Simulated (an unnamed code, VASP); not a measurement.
GePt2: VASP beside the unnamed code

```
CELL_PARAMETERS angstrom
0.00000 2.84478 2.84478
2.84478 0.00000 2.84478
2.84478 2.84478 0.00000
ATOMIC_POSITIONS crystal
Ge 0.00000 0.00000 0.00000
Pt 0.25000 0.25000 0.25000
Pt 0.75000 0.75000 0.75000
```

Alike in both runs: task single point; functional r2SCAN; k mesh 6 × 6 × 6; occupations gaussian, width 0.1 eV; no spin polarisation.

|  | VASP | unnamed code |
| --- | --- | --- |
| version | VASP 6.6.1 | unnamed code |
| potentials or method | VASP PAW PBE potentials, release 64 (Ge_d, Pt) | scalar-relativistic, plane waves, PAW |
| plane-wave cutoff (eV) | 550 | 500 |
| valence electrons in the cell | 34 | 50 |

The unnamed code gave:

- gap on the k mesh at the Fermi level (eV): none
- pressure (GPa): 18.0

Task: Estimate VASP's values.

Result: gap on the k mesh at the Fermi level (eV): none; pressure (GPa): 18.5.

VASP's potentials were made for PBE, not for r2SCAN. A gap of «none» marks a metal or a gap that the smearing closes. VASP's potentials hold 34 valence electrons a cell and the unnamed code's 50, so a difference there can come from the potentials and not from the codes.

Neither program's run includes spin-orbit coupling.

Run times:

|  | VASP | unnamed code |
| --- | --- | --- |
| wall time | not given | 2.9 s |
| run on | 1 core | 1 thread |
| processor | Intel Xeon 8481C | Arm Neoverse V2 |
| launch command | `mpirun -np 1 vasp_std > vasp.out` | `dft run input.yaml --threads 1 --pin off --max-ram 3072MiB --backend cpu --events-out ev --progress --plain --runs-dir out` |

Each run was timed once on a shared host, so it is rough. A time includes anything else that the run computed. The unnamed code was a development build. These times show the scale of the cost.
